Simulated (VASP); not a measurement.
A run of VASP 6.6.1:

The input INCAR:

```
SYSTEM = S
ALGO = Normal ; EDIFF = 1E-6
ENCUT = 520 ; GGA = PE
ISIF = 2 ; ISMEAR = -1
LASPH = .True. ; LCHARG = .True.
LELF = .True. ; LREAL = .False.
LVHAR = .True. ; LWAVE = .False.
NBANDS = 9 ; NELM = 60
PREC = Accurate ; SIGMA = 0.08
```

The input KPOINTS:

```
k-points
0
Gamma
  16 16 16
  0 0 0
```

Contents of POSCAR:

```
S
1.0
    2.5978634372      0.0000000000      0.0000000000
    0.0000000000      2.5978634372      0.0000000000
    0.0000000000      0.0000000000      2.5978634372
S
1
Direct
    0.0000000000      0.0000000000      0.0000000000
```

Potentials or basis: VASP PAW PBE potentials, release 64 (S).

Command:

```console
$ cat potpaw_PBE.64/S/POTCAR > POTCAR
$ mpirun -np 1 vasp_std > vasp.out
```

Hardware: 1 thread of Intel Xeon 8259CL, on a shared host.

Question: How long does it take, and how much memory?

Answer: It took 25 s on 1 thread of Intel Xeon 8259CL, with other jobs on the host, peak memory 0.13 GiB. Counts: scf iterations 10, k points 165.
